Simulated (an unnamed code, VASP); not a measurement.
# Cu in VASP and in the unnamed code

The input INCAR:

```
PREC = Accurate
ENCUT = 820
EDIFF = 1E-6
ISMEAR = -1
SIGMA = 0.05
LREAL = False
LASPH = True
NELM = 120
ALGO = Normal
ISIF = 2
LWAVE = False
LCHARG = True
LELF = True
LVHAR = True
NBANDS = 26
GGA_COMPAT = False
```

The input KPOINTS:

```
Automatic mesh
0
Gamma
  13 13 7
```

File POSCAR:

```
Cu
1.0
    2.5730649657      0.0000000000      0.0000000000
   -1.2865324828      2.2283396258      0.0000000000
    0.0000000000      0.0000000000      4.1683652444
Cu
2
Direct
    0.3666666667      0.6833333333      0.2750000000
    0.6333333333      0.3166666667      0.7250000000
```

Input for the unnamed code:

```yaml
crystal:
  lattice:
    - [2.5730649657, 0.0, 0.0]
    - [-1.2865324828, 2.2283396258, 0.0]
    - [0.0, 0.0, 4.1683652444]
  atoms:
    - { symbol: Cu, position: [0.3666666667, 0.6833333333, 0.275] }
    - { symbol: Cu, position: [0.6333333333, 0.3166666667, 0.725] }
kpoints:
  mp_grid: { grid: [13, 13, 7] }
scf:
  occupations: { method: fermi_dirac, width: 0.05 }
hamiltonian:
  xc: lda
  pseudopotentials: { kind: paw }
output:
  forces: true
  stress: true
  eigenvalues: true
  populations: true
```

Change from the starting cell: shortest bond scaled by 1.1, PAW files.

Alike in both runs: task single point; functional LDA; k mesh 13 × 13 × 7; occupations fermi-dirac, width 0.05 eV; no spin polarisation.

|  | VASP | unnamed code |
| --- | --- | --- |
| version | VASP 6.6.1 | unnamed code |
| potentials or method | VASP PAW LDA potentials, release 64 (Cu_sv_GW) | PAW with the unnamed code's default frozen-core files, scalar-relativistic |
| plane-wave cutoff (eV) | 820 | 420 |
| valence electrons in the cell | 38 | 38 |

```tsv
	VASP	unnamed code	unnamed code less VASP
pressure (GPa)	-10.7	-9.5	+1.26
traceless stress, the component that is largest in VASP (GPa)	5.31	5.28	-0.025
rms of the force components (eV/Å)	0.796	0.785	-0.0114
```

LDA's correlation is that of Perdew and Zunger in VASP and of Perdew and Wang (1992) in the unnamed code. Atom by atom the forces differ by 0.011 eV/Å (rms over components).

Time and hardware:

|  | VASP | unnamed code |
| --- | --- | --- |
| wall time | not given | 12 s |
| run on | 1 core | 1 thread |
| processor | Intel Xeon Platinum 8488C (Sapphire Rapids) | Arm Neoverse V1 |
| launch command | `mpirun -np 1 vasp_std > vasp.out` | `dft run input.yaml --threads 1 --pin off --max-ram 2048MiB --backend cpu --events-out ev --progress --plain --runs-dir out` |

Each run was timed once on a host shared with other jobs, which can slow it. A time includes anything else that the run computed. The unnamed code was a development build. These times show the scale of the cost.
